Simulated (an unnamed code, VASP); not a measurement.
InSe: VASP beside the unnamed code

```
Se In
1.0
     4.02661    0.00000    0.00000
    -2.01331    3.48715    0.00000
     0.00000    0.00000   28.27071
Se In
4 4
Cartesian
  0.0000 0.0000 4.5000
  0.0000 0.0000 9.8854
  0.0000 2.3248 13.2954
  0.0000 2.3248 18.6807
  2.0133 1.1624 5.7954
  2.0133 1.1624 8.5899
  -2.0133 1.1624 14.5908
  -2.0133 1.1624 17.3853
```

Alike in both runs: task single point; functional PBE; dispersion D3(BJ); k mesh 9 × 9 × 1; occupations gaussian, width 0.05 eV; no spin polarisation.

|  | VASP | unnamed code |
| --- | --- | --- |
| version | VASP 6.6.1 | unnamed code |
| potentials or method | VASP PAW PBE potentials, release 64 (Se, In_d) | scalar-relativistic, plane waves, PAW |
| plane-wave cutoff (eV) | 520 | 420 |
| valence electrons in the cell | 76 | 116 |

The unnamed code gave:

```
gap on the k mesh at the Fermi level (eV) : 1.21
least direct gap on the mesh (eV)         : 1.24
rms of the force components (eV/Å)        : 0.021
```

**Question.** Estimate VASP's values.

**Answer.** gap on the k mesh at the Fermi level (eV): 1.19; least direct gap on the mesh (eV): 1.23; rms of the force components (eV/Å): 0.023.

VASP's potentials hold 76 valence electrons a cell and the unnamed code's 116, so a difference there can come from the potentials and not from the codes.

Time and hardware:

|  | VASP | unnamed code |
| --- | --- | --- |
| wall time | not given | 65 s |
| run on | 1 core | 1 thread |
| processor | Intel Xeon Platinum 8559C (Emerald Rapids) | AMD EPYC (Zen 3) |
| launch command | `mpirun -np 1 vasp_std > vasp.out` | `dft run input.yaml --threads 1 --pin off --max-ram 3072MiB --backend cpu --events-out ev --progress --plain --runs-dir out` |

Each time is that of a single run on a host shared with other jobs, which can slow it. A run may also have computed things that aren't shown. The unnamed code was a development build.
